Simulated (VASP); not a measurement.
# HfSn3 (Pm-3m) in VASP: single point with r2SCAN

Aim: the single point of HfSn3 with r2SCAN.

All numbers are computed with VASP 6.6.1; they aren't measurements. Logs are shortened: lines on timing, memory, paths and dates and some standing lists are left out, and cuts for length are marked.

## 1. The cell of the first run

The structure is cubic, space group Pm-3m (No. 221). The conventional cell has a = 4.517 Å, b = 4.517 Å, c = 4.517 Å, α = 90.00°, β = 90.00°, γ = 90.00°. Sn (site symmetry 4/mmm) has 8 Sn at 3.19 Å and 4 Hf at 3.19 Å within 4.2 Å. Hf (site symmetry m-3m) has 12 Sn at 3.19 Å within 4.2 Å.

## 2. Single point, r2SCAN

Contents of POSCAR:

```
HfSn3
1.0
    4.5169170000      0.0000000000      0.0000000000
    0.0000000000      4.5169170000      0.0000000000
    0.0000000000      0.0000000000      4.5169170000
Sn Hf
3 1
Direct
    0.0000000000      0.5000000000      0.5000000000
    0.5000000000      0.0000000000      0.5000000000
    0.5000000000      0.5000000000      0.0000000000
    0.0000000000      0.0000000000      0.0000000000
```

Contents of INCAR.step1:

```
  PREC = Accurate
  ENCUT = 550
  ISMEAR = -1
  SIGMA = 0.1
  LREAL = F
  LASPH = T
  NELM = 120
  NBANDS = 34
  GGA = PE
  ALGO = Normal
  EDIFF = 1E-5
  LWAVE = T
  LCHARG = F
  GGA_COMPAT = F
```

Contents of INCAR.step2:

```
  PREC = Accurate
  ENCUT = 550
  EDIFF = 1E-6
  ISMEAR = -1
  SIGMA = 0.1
  LREAL = F
  LASPH = T
  NELM = 120
  ALGO = Normal
  ISIF = 2
  LWAVE = F
  LCHARG = F
  METAGGA = R2SCAN
  LMIXTAU = T
  NBANDS = 34
  ISTART = 1
  GGA_COMPAT = F
```

Contents of KPOINTS:

```
Automatic mesh
0
Gamma
  8 8 8
```

Potentials or basis: VASP PAW PBE potentials, release 64 (Sn_d, Hf_pv).

On the command line:

```
$ cat potpaw_PBE.64/Sn_d/POTCAR potpaw_PBE.64/Hf_pv/POTCAR > POTCAR
$ cp INCAR.step1 INCAR
$ mpirun -np 1 vasp_std > vasp.out
$ cp INCAR.step2 INCAR
$ mpirun -np 1 vasp_std > vasp.out
```

OUTCAR:

```text
PREC = Accurate
   ENCUT = 550
   EDIFF = 1E-6
   ISMEAR = -1
   LREAL = F
   LASPH = T
   NELM = 120
   ISIF = 2
   METAGGA = R2SCAN
   ISTART = 1

 ion  position               nearest neighbor table
   1  0.000  0.500  0.500-   2 3.19   3 3.19   4 3.19   3 3.19   4 3.19   2 3.19   4 3.19   4 3.19
                             2 3.19   3 3.19   3 3.19   2 3.19
   2  0.500  0.000  0.500-   1 3.19   3 3.19   4 3.19   3 3.19   4 3.19   1 3.19   3 3.19   3 3.19
                             1 3.19   4 3.19   4 3.19   1 3.19
   3  0.500  0.500  0.000-   1 3.19   2 3.19   4 3.19   1 3.19   2 3.19   2 3.19   4 3.19   2 3.19
                             1 3.19   4 3.19   1 3.19   4 3.19
   4  0.000  0.000  0.000-   1 3.19   2 3.19   3 3.19   1 3.19   2 3.19   1 3.19   3 3.19   1 3.19
                             2 3.19   3 3.19   2 3.19   3 3.19

  LATTYP: Found a simple cubic cell.
 ALAT       =     4.5169170000

  Lattice vectors:

 A1 = (   4.5169170000,   0.0000000000,   0.0000000000)
 A2 = (   0.0000000000,   4.5169170000,   0.0000000000)
 A3 = (   0.0000000000,   0.0000000000,   4.5169170000)

Analysis of symmetry for initial positions (statically):
=====================================================================
 Subroutine PRICEL returns:
 Original cell was already a primitive cell.

 Routine SETGRP: Setting up the symmetry group for a
 simple cubic supercell.

 Subroutine GETGRP returns: Found 48 space group operations
 (whereof 48 operations were pure point group operations)
 out of a pool of 48 trial point group operations.

The static configuration has the point symmetry O_h .

Analysis of symmetry for dynamics (positions and initial velocities):
=====================================================================
 Subroutine PRICEL returns:
 Original cell was already a primitive cell.

 Routine SETGRP: Setting up the symmetry group for a
 simple cubic supercell.

 Subroutine GETGRP returns: Found 48 space group operations
 (whereof 48 operations were pure point group operations)
 out of a pool of 48 trial point group operations.

The dynamic configuration has the point symmetry O_h .

 Subroutine INISYM returns: Found 48 space group operations
 (whereof 48 operations are pure point group operations),
 and found     1 'primitive' translations

----------------------------------------------------------------------------------------

                                     Primitive cell

  volume of cell :      92.1566

  direct lattice vectors                    reciprocal lattice vectors
     4.516917000  0.000000000  0.000000000     0.221389944  0.000000000  0.000000000
     0.000000000  4.516917000  0.000000000     0.000000000  0.221389944  0.000000000
     0.000000000  0.000000000  4.516917000     0.000000000  0.000000000  0.221389944

  length of vectors
     4.516917000  4.516917000  4.516917000     0.221389944  0.221389944  0.221389944

  position of ions in fractional coordinates (direct lattice)
     0.000000000  0.500000000  0.500000000
     0.500000000  0.000000000  0.500000000
     0.500000000  0.500000000  0.000000000
     0.000000000  0.000000000  0.000000000

  ion indices of the primitive-cell ions
   primitive index   ion index
                 1           1
                 2           2
                 3           3
                 4           4

----------------------------------------------------------------------------------------

 KPOINTS: Automatic mesh

Automatic generation of k-mesh.
 Grid dimensions read from file:
 generate k-points for:    8    8    8

 Generating k-lattice:

  Cartesian coordinates                     Fractional coordinates (reciprocal lattice)
     0.027673743  0.000000000  0.000000000     0.125000000  0.000000000  0.000000000
     0.000000000  0.027673743  0.000000000     0.000000000  0.125000000  0.000000000
     0.000000000  0.000000000  0.027673743     0.000000000  0.000000000  0.125000000

  Length of vectors
     0.027673743  0.027673743  0.027673743

  Shift w.r.t. Gamma in fractional coordinates (k-lattice)
     0.000000000  0.000000000  0.000000000

 Subroutine IBZKPT returns following result:
 ===========================================

 Found     35 irreducible k-points:

 Following reciprocal coordinates:
            Coordinates               Weight
  0.000000  0.000000  0.000000      1.000000
  0.125000  0.000000  0.000000      6.000000
  0.250000  0.000000  0.000000      6.000000
  0.375000  0.000000  0.000000      6.000000
  0.500000  0.000000  0.000000      3.000000
  0.125000  0.125000  0.000000     12.000000
[... 16 lines left out ...]
  0.375000  0.375000  0.125000     24.000000
  0.500000  0.375000  0.125000     24.000000
 [... further k-points ...]
   k-points           NKPTS =     35   k-points in BZ     NKDIM =     35   number of bands    NBANDS=     34
   number of dos      NEDOS =    301   number of ions     NIONS =      4
   total plane-waves  NPLWV =  46656
   dimension x,y,z NGX =    36 NGY =   36 NGZ =   36
   dimension x,y,z NGXF=    72 NGYF=   72 NGZF=   72
   ions per type =               3   1
   NGX,Y,Z   is equivalent  to a cutoff of  13.25, 13.25, 13.25 a.u.
   NGXF,Y,Z  is equivalent  to a cutoff of  26.50, 26.50, 26.50 a.u.
 SYSTEM =  unknown system
   PREC   = accura    normal or accurate (medium, high low for compatibility)
   ISTART =      1    job   : 0-new  1-cont  2-samecut
   ICHARG =      0    charge: 1-file 2-atom 10-const
   ISPIN  =      1    spin polarized calculation?
   LNONCOLLINEAR =      F non collinear calculations
   LSORBIT =      F    spin-orbit coupling
   LASPH  =      T    aspherical Exc in radial PAW
   ENCUT  =  550.0 eV  40.42 Ry    6.36 a.u.   8.64  8.64  8.64*2*pi/ulx,y,z
   NELM   =    120;   NELMIN=  2; NELMDL=  0     # of ELM steps
   EDIFF  = 0.1E-05   stopping-criterion for ELM
   LREAL  =      F    real-space projection
   EDIFFG = 0.1E-04   stopping-criterion for IOM
   NSW    =      0    number of steps for IOM
   IBRION =     -1    ionic relax: 0-MD 1-quasi-New 2-CG
   NFREE  =      0    steps in history (QN), initial steepest desc. (CG)
   ISIF   =      2    stress and relaxation
   ISYM   =      2    0-nonsym 1-usesym 2-fastsym
   POTIM  = 0.5000    time-step for ionic-motion
   TEBEG  =    0.0;   TEEND  =   0.0 temperature during run
   PSTRESS=    0.0 pullay stress
   NELECT =      52.0000    total number of electrons
   NUPDOWN=      -1.0000    fix difference up-down
   EMIN   =  10.00;   EMAX   =-10.00  energy-range for DOS
   EFERMI =   0.00;   METHOD = LEGACY
   ISMEAR =    -1;   SIGMA  =   0.10  broadening in eV -4-tet -1-fermi 0-gaus
   EFERMI_NEDOS =   21; number of points for ismear=-14 and -15
   IALGO  =     38    algorithm
   IMIX   =      4    mixing-type and parameters
     AMIX     =   0.40;   BMIX     =  1.00
     AMIX_MAG =   1.60;   BMIX_MAG =  1.00
  volume/ion in A,a.u.               =      23.04       155.48
  Fermi-wavevector in a.u.,A,eV,Ry     =   1.352801  2.556423 24.899612  1.830070
  Thomas-Fermi vector in A             =   2.480109
   LORBIT       =      0    0 simple, 1 ext, 2 COOP (PROOUT), +10 PAW based schemes
   METAGGA = R2SCAN    functional components
   LHFCALC =     F    Hartree Fock is set to
   AEXX    =    0.0000 exact exchange contribution
   IVDW    =     0    specifies the selected vdW correction
   LEPSILON=     F    determine dielectric tensor
   LRPA    =     F    only Hartree local field effects (RPA)
 non-spin polarized calculation
  energy-cutoff  :      550.00
  volume of cell :       92.16
 maximum number of plane-waves:      2730
 NGX is ok and might be reduce to    36

 number of electron      52.0000018 magnetization

 Free energy of the ion-electron system (eV)
  ---------------------------------------------------
  ext. energy  EPLUGINS =         0.00000000
  ---------------------------------------------------
  free energy    TOTEN  =      -118.79102432 eV

  energy without entropy =     -118.70616351  energy(sigma->0) =     -118.74859391

 E-fermi :   9.2716     XC(G=0): -12.1558

 val. band max:        9.2512703805   @ k =   0.1250   0.0000   0.0000
 cond. band min:       9.2779509774   @ k =   0.5000   0.1250   0.1250
 fundamental gap:      0.0266805969
 Fermi energy:         9.2715656643

 k-point     1 :       0.0000    0.0000    0.0000
  band No.  band energies     occupation
      1     -23.9622      2.00000
      2     -23.9622      2.00000
      3     -23.9622      2.00000
      4     -13.3767      2.00000
      5     -13.3748      2.00000
      6     -13.3748      2.00000
[... 26 lines left out ...]
     33      11.3387      0.00000
     34      14.1558      0.00000

 k-point     2 :       0.1250    0.0000    0.0000
  band No.  band energies     occupation
      1     -23.9640      2.00000
      2     -23.9623      2.00000
      3     -23.9623      2.00000
      4     -13.3726      2.00000
      5     -13.3667      2.00000
      6     -13.3603      2.00000
[... 26 lines left out ...]
     33      12.8004      0.00000
     34      13.4637      0.00000

 k-point     3 :       0.2500    0.0000    0.0000
  band No.  band energies     occupation
      1     -23.9683      2.00000
      2     -23.9625      2.00000
      3     -23.9625      2.00000
      4     -13.3671      2.00000
      5     -13.3394      2.00000
      6     -13.3187      2.00000
[... 26 lines left out ...]
     33      12.3562      0.00000
     34      13.7012      0.00000

 k-point     4 :       0.3750    0.0000    0.0000
  band No.  band energies     occupation
      1     -23.9726      2.00000
      2     -23.9627      2.00000
      3     -23.9627      2.00000
      4     -13.3615      2.00000
      5     -13.3037      2.00000
      6     -13.2559      2.00000
[... 26 lines left out ...]
     33      14.3032      0.00000
     34      14.9195      0.00000

 k-point     5 :       0.5000    0.0000    0.0000
  band No.  band energies     occupation
      1     -23.9744      2.00000
      2     -23.9628      2.00000
      3     -23.9628      2.00000
      4     -13.3591      2.00000
      5     -13.2829      2.00000
      6     -13.1907      2.00000
[... 621 lines left out ...]
 k-point    22 :       0.5000    0.2500    0.1250
  band No.  band energies     occupation
      1     -23.9731      2.00000
      2     -23.9675      2.00000
      3     -23.9641      2.00000
      4     -13.3102      2.00000
      5     -13.2589      2.00000
      6     -13.2399      2.00000
[... 26 lines left out ...]
     33      13.6663      0.00000
     34      14.8623      0.00000

 k-point    23 :       0.3750    0.3750    0.1250
  band No.  band energies     occupation
      1     -23.9713      2.00000
      2     -23.9706      2.00000
      3     -23.9642      2.00000
      4     -13.2927      2.00000
      5     -13.2623      2.00000
      6     -13.2395      2.00000
[... 26 lines left out ...]
     33      14.0075      0.00000
     34      14.4174      0.00000

 k-point    24 :       0.5000    0.3750    0.1250
  band No.  band energies     occupation
      1     -23.9723      2.00000
      2     -23.9707      2.00000
      3     -23.9642      2.00000
      4     -13.2766      2.00000
      5     -13.2569      2.00000
      6     -13.2495      2.00000
[... 26 lines left out ...]
     33      14.5374      0.00000
     34      14.8070      0.00000

 [... further k-points ...]

------------------------ aborting loop because EDIFF is reached ----------------------------------------

  FORCE on cell =-STRESS in cart. coord.  units (eV):
  Direction    XX          YY          ZZ          XY          YZ          ZX
  --------------------------------------------------------------------------------------
  -------------------------------------------------------------------------------------
  Total        1.4938075      1.4938075      1.4938075      0.0000000      0.0000000     -0.0000000
  in kB       25.9704146     25.9704146     25.9704146      0.0000000      0.0000000     -0.0000000
  external PRESSURE =      25.9704146 kB  Pullay stress =       0.0000000 kB

 VOLUME and BASIS-vectors are now :
 -----------------------------------------------------------------------------
  energy-cutoff  :      550.00
  volume of cell :       92.16
      direct lattice vectors                 reciprocal lattice vectors
     4.516917000  0.000000000  0.000000000     0.221389944  0.000000000  0.000000000
     0.000000000  4.516917000  0.000000000     0.000000000  0.221389944  0.000000000
     0.000000000  0.000000000  4.516917000     0.000000000  0.000000000  0.221389944

 POSITION                                       TOTAL-FORCE (eV/Angst)
 -----------------------------------------------------------------------------------
      0.00000      2.25846      2.25846         0.000000      0.000000      0.000000
      2.25846      0.00000      2.25846         0.000000      0.000000      0.000000
      2.25846      2.25846      0.00000         0.000000      0.000000      0.000000
      0.00000      0.00000      0.00000         0.000000      0.000000      0.000000
 -----------------------------------------------------------------------------------
    total drift:                                0.000000      0.000000      0.000000

  FREE ENERGIE OF THE ION-ELECTRON SYSTEM (eV)
  ---------------------------------------------------
  free  energy   TOTEN  =      -118.7910243156 eV

  energy  without entropy=     -118.7061635058  energy(sigma->0) =     -118.74859391
```

Wall time 5.6 min (1 thread of Intel Xeon (Emerald Rapids), shared host); peak memory 0.28 GiB.

What came out:

| Item | Value |
| --- | --- |
| Free energy | -118.7910 eV |
| Pressure | 2.6 GPa |
| Band gap on the k mesh | zero (bands 26 and 27 overlap by 1.27 eV) |

Levels at points of the mesh, in eV from the Fermi level:
```csv
k point,band 23,band 24,band 25,band 26,band 27,band 28,band 29,band 30
"(0.00, 0.00, 0.00)",-4.07,-4.07,0.25,0.35,0.35,0.35,1.76,1.76
"(0.50, 0.00, 0.00)",-3.66,-2.83,-0.92,-0.92,-0.66,0.41,0.46,1.80
"(0.50, 0.50, 0.00)",-2.39,-2.39,-0.93,-0.38,0.48,0.56,0.56,1.00
"(0.50, 0.50, 0.50)",-4.89,-4.89,-4.89,-1.24,1.48,1.48,2.58,2.58
```

Caveat: the PAW data sets were made with another functional, which shifts forces and pressure a little; spin-orbit coupling is left out, which moves the levels of the heavy elements.

The gap in the log of VASP goes by the Fermi energy; the results here count the filled bands.